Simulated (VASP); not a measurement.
Wanted: the native input for a VASP 6.6.1 run.

```yaml
Task: relaxation of cell and atoms
Functional: LDA
Potentials_or_basis: VASP PAW LDA potentials, release 64 (Ta_pv, N)
Cutoff: 600 eV
k_mesh: 18 × 18 × 8
Occupations: gaussian, width 0.1 eV
Spin: no spin polarisation
Dipole_correction: no
Further_INCAR_settings: ALGO = Normal; EDIFF = 1e-07; IBRION = 2; EDIFFG = -0.005; NSW = 100; ISIF = 3
```

The structure of TaN lies in POSCAR:

```
TaN
1.0
    2.8727670490      0.0000000000      0.0000000000
   -1.4363835245      2.4878892436      0.0000000000
    0.0000000000      0.0000000000      5.8136402979
Ta N
2 2
Direct
    0.0000000000      0.0000000000      0.0000000000
    0.0000000000      0.0000000000      0.5000000000
    0.3333333333      0.6666666667      0.2500000000
    0.6666666667      0.3333333333      0.7500000000
```

The input as run:

INCAR

```
PREC = Accurate
ENCUT = 600
EDIFF = 1E-7
ISMEAR = 0
SIGMA = 0.1
LREAL = F
LASPH = T
NELM = 80
ALGO = Normal
ISIF = 3
LWAVE = F
LCHARG = F
GGA = CA
IBRION = 2
NSW = 100
EDIFFG = -0.005
```

KPOINTS

```
regular mesh
0
Gamma
  18 18 8
```

Potentials or basis: VASP PAW LDA potentials, release 64 (Ta_pv, N).

Command:

```bash
$ cat potpaw_LDA.64/Ta_pv/POTCAR potpaw_LDA.64/N/POTCAR > POTCAR
$ mpirun -np 1 vasp_std > vasp.out
```

Results of the run:

```json
{
  "Relaxed volume": "10.45 Å³/atom",
  "Relaxed cell": "a = 2.877 Å, b = 2.877 Å, c = 5.830 Å, α = 90.00°, β = 90.00°, γ = 120.00°",
  "Space group after relaxing (to 0.1 Å)": "P6_3/mmc (No. 194)",
  "Energy gained by relaxing": "0.5 meV/atom",
  "Ionic steps": "5",
  "Pressure after relaxing": "0.0 GPa",
  "Band gap on the k mesh": "zero (bands 16 and 17 overlap by 1.04 eV)"
}
```

Caveat: spin-orbit coupling is left out, which moves the levels of the heavy elements.

It took 17 min on 1 thread of AMD EPYC 7R43 64-Core Processor (Zen 3), on a shared host, peak memory 0.25 GiB.
